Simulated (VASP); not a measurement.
# Al in VASP: further runs

Runs on Al. Level: PBEsol. Tasks: single point.

Everything below comes from runs of VASP 6.6.1. Logs are shortened: lines on timing, memory, paths and dates and some standing lists are left out, and cuts for length are marked.

### 1 The cell of the first run

It takes space group I4/mmm (No. 139, tetragonal). The conventional cell has a = 2.827 Å, b = 2.827 Å, c = 4.037 Å, α = 90.00°, β = 90.00°, γ = 90.00°. Within 3.7 Å of Al (site symmetry 4/mmm) lie 12 Al at 2.83 to 2.84 Å.

### 2 Single point, PBEsol

Contents of INCAR:

```
PREC     = Accurate       # precision mode
ENCUT    = 500            # plane-wave cutoff, eV
EDIFF    = 1E-6           # SCF threshold, eV
ISMEAR   = 0              # smearing method
SIGMA    = 0.1            # smearing width, eV
LREAL    = F              # projectors in reciprocal space
LASPH    = T              # aspherical terms in the spheres
NELM     = 120            # most SCF steps
ALGO     = Normal         # electronic algorithm
ISIF     = 2              # what is computed and relaxed
LWAVE    = F              # write WAVECAR
LCHARG   = F              # write CHGCAR
GGA      = PS             # functional
NBANDS   = 8              # bands
ISYM     = 0            
GGA_COMPAT= F
```

Contents of KPOINTS:

```
Automatic mesh
0
Gamma
  12 12 17
```

Contents of POSCAR:

```
Al
1.0
    2.8270069230      0.0000000000      0.0000000000
    0.0000000000      2.8270069230      0.0000000000
    1.4135034615      1.4135034615      2.0183678258
Al
1
Direct
    0.0000000000      0.0000000000      0.0000000000
```

Potentials or basis: VASP PAW PBE potentials, release 64 (Al).

Run with:

```
$ cat potpaw_PBE.64/Al/POTCAR > POTCAR
$ mpirun -np 1 vasp_std > vasp.out
```

OUTCAR:

```text
PREC = Accurate
   ENCUT = 500
   EDIFF = 1E-6
   ISMEAR = 0
   LREAL = F
   LASPH = T
   NELM = 120
   ISIF = 2
   GGA = PS
   ISYM = 0

 ion  position               nearest neighbor table
   1  0.000  0.000  0.000-

IMPORTANT INFORMATION: All symmetrisations will be switched off!
NOSYMM: (Re-)initialisation of all symmetry stuff for point group C_1.

----------------------------------------------------------------------------------------

                                     Primitive cell

  volume of cell :      16.1307

  direct lattice vectors                    reciprocal lattice vectors
     2.827006923  0.000000000  0.000000000     0.353731005  0.000000000 -0.247724916
     0.000000000  2.827006923  0.000000000     0.000000000  0.353731005 -0.247724916
     1.413503461  1.413503461  2.018367826     0.000000000  0.000000000  0.495449832

  length of vectors
     2.827006923  2.827006923  2.840738065     0.431848652  0.431848652  0.495449832

  position of ions in fractional coordinates (direct lattice)
     0.000000000  0.000000000  0.000000000

  ion indices of the primitive-cell ions
   primitive index   ion index
                 1           1

----------------------------------------------------------------------------------------

 KPOINTS: Automatic mesh

Automatic generation of k-mesh.
 Grid dimensions read from file:
 generate k-points for:   12   12   17

 Generating k-lattice:

  Cartesian coordinates                     Fractional coordinates (reciprocal lattice)
     0.029477584  0.000000000 -0.020643743     0.083333333  0.000000000  0.000000000
     0.000000000  0.029477584 -0.020643743     0.000000000  0.083333333  0.000000000
     0.000000000  0.000000000  0.029144108     0.000000000  0.000000000  0.058823529

  Length of vectors
     0.035987388  0.035987388  0.029144108

  Shift w.r.t. Gamma in fractional coordinates (k-lattice)
     0.000000000  0.000000000  0.000000000

 -----------------------------------------------------------------------------
|                                                                             |
|           W    W    AA    RRRRR   N    N  II  N    N   GGGG   !!!           |
|           W    W   A  A   R    R  NN   N  II  NN   N  G    G  !!!           |
|           W    W  A    A  R    R  N N  N  II  N N  N  G       !!!           |
|           W WW W  AAAAAA  RRRRR   N  N N  II  N  N N  G  GGG   !            |
|           WW  WW  A    A  R   R   N   NN  II  N   NN  G    G                |
|           W    W  A    A  R    R  N    N  II  N    N   GGGG   !!!           |
|                                                                             |
|     Your reciprocal lattice and k-lattice belong to different lattice       |
|     classes:                                                                |
|                                                                             |
|        The reciprocal lattice is body-centered tetragonal,                  |
|        whereas your k-lattice is base-centered monoclinic.                  |
|                                                                             |
|     Results are often still useful ...                                      |
|                                                                             |
 -----------------------------------------------------------------------------

 WARNING: IBZKPT: internal override: KBLOWUP is changed to .FALSE.
      ... skipping the blow-up phase ...

 Subroutine IBZKPT returns following result:
 ===========================================

 Found   1226 irreducible k-points:

 Following reciprocal coordinates:
            Coordinates               Weight
  0.000000  0.000000  0.000000      1.000000
  0.083333  0.000000  0.000000      2.000000
  0.166667  0.000000  0.000000      2.000000
  0.250000  0.000000  0.000000      2.000000
  0.333333  0.000000  0.000000      2.000000
  0.416667  0.000000 -0.000000      2.000000
[... 16 lines left out ...]
  0.250000  0.166667  0.000000      2.000000
  0.333333  0.166667  0.000000      2.000000
 [... further k-points ...]
   k-points           NKPTS =   1226   k-points in BZ     NKDIM =   1226   number of bands    NBANDS=      8
   number of dos      NEDOS =    301   number of ions     NIONS =      1
   total plane-waves  NPLWV =  13824
   dimension x,y,z NGX =    24 NGY =   24 NGZ =   24
   dimension x,y,z NGXF=    48 NGYF=   48 NGZF=   48
   ions per type =               1
   NGX,Y,Z   is equivalent  to a cutoff of  14.11, 14.11, 14.05 a.u.
   NGXF,Y,Z  is equivalent  to a cutoff of  28.23, 28.23, 28.09 a.u.
 SYSTEM =  unknown system
   PREC   = accura    normal or accurate (medium, high low for compatibility)
   ISTART =      0    job   : 0-new  1-cont  2-samecut
   ICHARG =      2    charge: 1-file 2-atom 10-const
   ISPIN  =      1    spin polarized calculation?
   LNONCOLLINEAR =      F non collinear calculations
   LSORBIT =      F    spin-orbit coupling
   LASPH  =      T    aspherical Exc in radial PAW
   ENCUT  =  500.0 eV  36.75 Ry    6.06 a.u.   5.15  5.15  5.18*2*pi/ulx,y,z
   NELM   =    120;   NELMIN=  2; NELMDL= -5     # of ELM steps
   EDIFF  = 0.1E-05   stopping-criterion for ELM
   LREAL  =      F    real-space projection
   EDIFFG = 0.1E-04   stopping-criterion for IOM
   NSW    =      0    number of steps for IOM
   IBRION =     -1    ionic relax: 0-MD 1-quasi-New 2-CG
   NFREE  =      0    steps in history (QN), initial steepest desc. (CG)
   ISIF   =      2    stress and relaxation
   ISYM   =      0    0-nonsym 1-usesym 2-fastsym
   POTIM  = 0.5000    time-step for ionic-motion
   TEBEG  =    0.0;   TEEND  =   0.0 temperature during run
   PSTRESS=    0.0 pullay stress
   NELECT =       3.0000    total number of electrons
   NUPDOWN=      -1.0000    fix difference up-down
   EMIN   =  10.00;   EMAX   =-10.00  energy-range for DOS
   EFERMI =   0.00;   METHOD = LEGACY
   ISMEAR =     0;   SIGMA  =   0.10  broadening in eV -4-tet -1-fermi 0-gaus
   EFERMI_NEDOS =   21; number of points for ismear=-14 and -15
   IALGO  =     38    algorithm
   IMIX   =      4    mixing-type and parameters
     AMIX     =   0.40;   BMIX     =  1.00
     AMIX_MAG =   1.60;   BMIX_MAG =  1.00
  volume/ion in A,a.u.               =      16.13       108.86
  Fermi-wavevector in a.u.,A,eV,Ry     =   0.934467  1.765886 11.880992  0.873228
  Thomas-Fermi vector in A             =   2.061275
   LORBIT       =      0    0 simple, 1 ext, 2 COOP (PROOUT), +10 PAW based schemes
   GGA     = PS    functional components
   LHFCALC =     F    Hartree Fock is set to
   AEXX    =    0.0000 exact exchange contribution
   IVDW    =     0    specifies the selected vdW correction
   LEPSILON=     F    determine dielectric tensor
   LRPA    =     F    only Hartree local field effects (RPA)
 non-spin polarized calculation
 Gauss-broadening in eV      SIGMA  =   0.10
  energy-cutoff  :      500.00
  volume of cell :       16.13
 maximum number of plane-waves:       425
 NGX is ok and might be reduce to    24

 number of electron       3.0000000 magnetization

 Free energy of the ion-electron system (eV)
  ---------------------------------------------------
  ext. energy  EPLUGINS =         0.00000000
  ---------------------------------------------------
  free energy    TOTEN  =        -4.09200514 eV

  energy without entropy =       -4.08941639  energy(sigma->0) =       -4.09071076

 E-fermi :   8.1536     XC(G=0): -10.3395

 val. band max:        8.1526429366   @ k =   0.5000   0.2500   0.4706
 cond. band min:       8.1544283264   @ k =  -0.3333  -0.4167   0.1176
 fundamental gap:      0.0017853899
 Fermi energy:         8.1535803411

 k-point     1 :       0.0000    0.0000    0.0000
  band No.  band energies     occupation
      1      -3.0994      2.00000
      2      20.8383      0.00000
      3      20.9449      0.00000
      4      20.9450      0.00000
      5      22.5626      0.00000
      6      22.5628      0.00000
      7      22.5938      0.00000
      8      24.8390      0.00000

 k-point     2 :       0.0833    0.0000    0.0000
  band No.  band energies     occupation
      1      -2.9079      2.00000
      2      18.3041      0.00000
      3      20.3321      0.00000
      4      20.4101      0.00000
      5      23.1927      0.00000
      6      23.3965      0.00000
      7      23.4174      0.00000
      8      26.6227      0.00000

 k-point     3 :       0.1667    0.0000    0.0000
  band No.  band energies     occupation
      1      -2.3349      2.00000
      2      14.9075      0.00000
      3      19.6286      0.00000
      4      19.7328      0.00000
      5      22.9922      0.00000
      6      24.3521      0.00000
      7      24.5611      0.00000
      8      25.5923      0.00000

 k-point     4 :       0.2500    0.0000    0.0000
  band No.  band energies     occupation
      1      -1.3852      2.00000
      2      11.6677      0.00000
      3      19.1727      0.00000
      4      19.3082      0.00000
      5      22.7492      0.00000
      6      22.9666      0.00000
      7      23.2953      0.00000
      8      27.2177      0.00000

 k-point     5 :       0.3333    0.0000    0.0000
  band No.  band energies     occupation
      1      -0.0664      2.00000
      2       8.6885      0.00000
      3      19.0178      0.00000
      4      19.1861      0.00000
      5      21.5666      0.00000
      6      21.8693      0.00000
      7      22.7219      0.00000
      8      25.7762      0.00000
[... 177 lines left out ...]
 k-point    22 :       0.1667    0.1667    0.0000
  band No.  band energies     occupation
      1      -1.0765      2.00000
      2      12.7274      0.00000
      3      14.2354      0.00000
      4      20.7290      0.00000
      5      22.8267      0.00000
      6      22.8612      0.00000
      7      24.2274      0.00000
      8      25.1308      0.00000

 k-point    23 :       0.2500    0.1667    0.0000
  band No.  band energies     occupation
      1       0.1112      2.00000
      2      10.1949      0.00000
      3      13.4391      0.00000
      4      19.1831      0.00000
      5      21.2544      0.00000
      6      23.1279      0.00000
      7      25.6415      0.00000
      8      25.9886      0.00000

 k-point    24 :       0.3333    0.1667    0.0000
  band No.  band energies     occupation
      1       1.6592      2.00000
      2       7.4971      2.00000
      3      13.4330      0.00000
      4      17.9411      0.00000
      5      19.9377      0.00000
      6      23.2363      0.00000
      7      25.9767      0.00000
      8      28.5199      0.00000

 [... further k-points ...]

------------------------ aborting loop because EDIFF is reached ----------------------------------------

  FORCE on cell =-STRESS in cart. coord.  units (eV):
  Direction    XX          YY          ZZ          XY          YZ          ZX
  --------------------------------------------------------------------------------------
  -------------------------------------------------------------------------------------
  Total        0.0758625      0.0758637     -0.0311787      0.0188955      0.0329645      0.0329648
  in kB        7.5350069      7.5351255     -3.0968092      1.8767896      3.2741842      3.2742169
  external PRESSURE =       3.9911077 kB  Pullay stress =       0.0000000 kB

 VOLUME and BASIS-vectors are now :
 -----------------------------------------------------------------------------
  energy-cutoff  :      500.00
  volume of cell :       16.13
      direct lattice vectors                 reciprocal lattice vectors
     2.827006923  0.000000000  0.000000000     0.353731005  0.000000000 -0.247724916
     0.000000000  2.827006923  0.000000000     0.000000000  0.353731005 -0.247724916
     1.413503461  1.413503461  2.018367826     0.000000000  0.000000000  0.495449832

 POSITION                                       TOTAL-FORCE (eV/Angst)
 -----------------------------------------------------------------------------------
      0.00000      0.00000      0.00000        -0.000000      0.000000      0.000000
 -----------------------------------------------------------------------------------
    total drift:                               -0.000000      0.000000      0.000000

  FREE ENERGIE OF THE ION-ELECTRON SYSTEM (eV)
  ---------------------------------------------------
  free  energy   TOTEN  =        -4.0920051395 eV

  energy  without entropy=       -4.0894163903  energy(sigma->0) =       -4.09071076
```

Run time: 68 s. Hardware: 1 thread of Intel Xeon 8481C, shared host; peak memory 0.24 GiB.

What came out:

* Free energy: -4.0920 eV
* Pressure: 0.4 GPa
* Band gap on the k mesh: zero (an odd number of electrons rules out a gap without spin polarisation)

Levels at points of the mesh, in eV from the Fermi level:
```
           k point  band 1  band 2  band 3  band 4
(0.00, 0.00, 0.00)  -11.25   12.68   12.79   12.79
(0.50, 0.00, 0.00)   -4.65   -4.37   11.46   11.54
(0.00, 0.50, 0.00)   -4.65   -4.37   11.46   11.54
(0.50, 0.50, 0.00)   -2.89   -1.51    5.26    5.63
```

Caveat: the PAW data sets were made with another functional, which shifts forces and pressure a little.

### 3 Single point, PBEsol

This run uses another cell than the first one, of 16.02 Å³/atom.

Contents of INCAR:

```
ALGO = Normal
EDIFF = 1E-6
ENCUT = 500
GGA = PS
GGA_COMPAT = False
ISIF = 2
ISMEAR = 0
LASPH = True
LCHARG = False
LREAL = False
LWAVE = False
NBANDS = 8
NELM = 120
PREC = Accurate
SIGMA = 0.1
```

Contents of KPOINTS:

```
k-points
0
Gamma
  12 12 17
```

Contents of POSCAR:

```
Al
1.0
    2.8269593041     -0.0000476189      0.0164083306
   -0.0000476189      2.8269593041      0.0164083306
    1.4251707225      1.4251707225      2.0207158758
Al
1
Direct
    0.0000000000      0.0000000000      0.0000000000
```

Potentials or basis: VASP PAW PBE potentials, release 64 (Al).

Run with:

```
$ cat potpaw_PBE.64/Al/POTCAR > POTCAR
$ mpirun -np 1 vasp_std > vasp.out
```

OUTCAR:

```text
EDIFF = 1E-6
   ENCUT = 500
   GGA = PS
   ISIF = 2
   ISMEAR = 0
   LASPH = True
   LREAL = False
   NELM = 120
   PREC = Accurate

 ion  position               nearest neighbor table
   1  0.000  0.000  0.000-

  LATTYP: Found a base centered monoclinic cell.
 ALAT       =     3.9979915314
 B/A-ratio  =     1.0000000000
 C/A-ratio  =     0.7022027653
 COS(beta)  =    -0.7002837338

  Lattice vectors:

 A1 = (   2.8269593041,  -0.0000476189,   0.0164083306)
 A2 = (  -0.0000476189,   2.8269593041,   0.0164083306)
[... 446 lines left out ...]
 [... further k-points ...]

------------------------ aborting loop because EDIFF is reached ----------------------------------------

  FORCE on cell =-STRESS in cart. coord.  units (eV):
  Direction    XX          YY          ZZ          XY          YZ          ZX
  --------------------------------------------------------------------------------------
  -------------------------------------------------------------------------------------
  Total        0.1441655      0.1441655      0.0005351      0.0163304      0.0034988      0.0034988
  in kB       14.4210888     14.4210888      0.0535265      1.6335582      0.3499873      0.3499873
  external PRESSURE =       9.6319014 kB  Pullay stress =       0.0000000 kB

 VOLUME and BASIS-vectors are now :
 -----------------------------------------------------------------------------
  energy-cutoff  :      500.00
  volume of cell :       16.02
      direct lattice vectors                 reciprocal lattice vectors
     2.826959304 -0.000047619  0.016408331     0.355197028  0.001466023 -0.251547357
    -0.000047619  2.826959304  0.016408331     0.001466023  0.355197028 -0.251547357
     1.425170723  1.425170723  2.020715876    -0.002896125 -0.002896125  0.498959283

 POSITION                                       TOTAL-FORCE (eV/Angst)
 -----------------------------------------------------------------------------------
      0.00000      0.00000      0.00000        -0.000000      0.000000      0.000000
 -----------------------------------------------------------------------------------
    total drift:                               -0.000000      0.000000      0.000000

  FREE ENERGIE OF THE ION-ELECTRON SYSTEM (eV)
  ---------------------------------------------------
  free  energy   TOTEN  =        -4.0925637878 eV

  energy  without entropy=       -4.0902149956  energy(sigma->0) =       -4.09138939
```

stdout:

```text
POSCAR found type information on POSCAR Al
 POSCAR found :  1 types and       1 ions
 scaLAPACK will be used
 -----------------------------------------------------------------------------
|                                                                             |
|                                                                             |
|     You enforced a specific xc type in the INCAR file but a different       |
|     I HOPE YOU KNOW WHAT YOU ARE DOING!                                     |
|                                                                             |
 -----------------------------------------------------------------------------

 LDA part: xc-table for (Slater+PW92), standard interpolation
 POSCAR, INCAR and KPOINTS ok, starting setup
 FFT: planning ... GRIDC
 FFT: planning ... GRID_SOFT
 FFT: planning ... GRID
 WAVECAR not read
 entering main loop
```

Wall time 24 s (1 thread of Intel Xeon 8481C, shared host); peak memory 0.19 GiB.

Results:

```
Free energy            : -4.0926 eV
Pressure               : 1.0 GPa
Band gap on the k mesh : zero (an odd number of electrons rules out a gap without spin polarisation)
```

Levels at points of the mesh, in eV from the Fermi level:
```csv
k point,band 1,band 2,band 3,band 4
"(0.00, 0.00, 0.00)",-11.30,12.53,12.80,13.06
"(0.50, 0.00, 0.00)",-4.63,-4.28,11.36,11.53
"(0.50, 0.50, 0.00)",-2.94,-1.56,5.27,5.45
```

Caveat: the PAW data sets were made with another functional, which shifts forces and pressure a little.
